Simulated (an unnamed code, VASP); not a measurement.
# Be2C in VASP and in the unnamed code

INCAR

```
SYSTEM = Be2C
PREC = Accurate
ENCUT = 600
EDIFF = 1E-6
ISMEAR = 0
SIGMA = 0.05
LREAL = .False.
LASPH = .True.
NELM = 120
ALGO = Normal
ISIF = 2
LWAVE = .False.
LCHARG = .False.
GGA = PS
NBANDS = 11
GGA_COMPAT = .False.
```

Contents of KPOINTS:

```
Automatic mesh
0
Gamma
  10 10 10
  0 0 0
```

File POSCAR:

```
Be2C
1.0
    0.0000000000      2.1408419522      2.1408419522
    2.1408419522      0.0000000000      2.1408419522
    2.1408419522      2.1408419522      0.0000000000
Be C
2 1
Direct
    0.2500000000      0.2500000000      0.2500000000
    0.7500000000      0.7500000000      0.7500000000
    0.0000000000      0.0000000000      0.0000000000
```

Input for the unnamed code:

```yaml
crystal:
  lattice:
    - [0.0, 2.1408419522, 2.1408419522]
    - [2.1408419522, 0.0, 2.1408419522]
    - [2.1408419522, 2.1408419522, 0.0]
  atoms:
    - { symbol: Be, position: [0.25, 0.25, 0.25] }
    - { symbol: Be, position: [0.75, 0.75, 0.75] }
    - { symbol: C, position: [0.0, 0.0, 0.0] }
basis:
  ecutwfc: 420
  ecutrho_ratio: 4
kpoints:
  mp_grid: { grid: [10, 10, 10] }
hamiltonian:
  xc: pbesol
scf:
  occupations: { method: gaussian, width: 0.05 }
output:
  forces: true
  stress: true
  eigenvalues: true
```

Alike in both runs: task single point; functional PBEsol; k mesh 10 × 10 × 10; occupations gaussian, width 0.05 eV; no spin polarisation.

```csv
,VASP,unnamed code
version,VASP 6.6.1,unnamed code
potentials or method,"VASP PAW PBE potentials, release 64 (Be, C)","scalar-relativistic, plane waves, PAW"
plane-wave cutoff (eV),600,420
valence electrons in the cell,8,8
```

VASP gave:

* gap on the k mesh at the Fermi level (eV): 1.07
* least direct gap on the mesh (eV): 4.15
* pressure (GPa): 4.9

Task: Which values does the unnamed code return?

Result: gap on the k mesh at the Fermi level (eV): 1.09; least direct gap on the mesh (eV): 4.15; pressure (GPa): 4.3.

VASP's potentials were made for PBE, not for PBEsol.

How long it took:

- unnamed code: 0.42 s of wall time on 4 threads of an Arm Neoverse V1, started by `dft run input.yaml --threads 4 --pin off --max-ram 8192MiB --backend cpu --events-out ev --progress --plain --runs-dir out`.

Each time is that of a single run on a shared host, so it is rough. A run may also have computed things that aren't shown. The unnamed code was a development build.
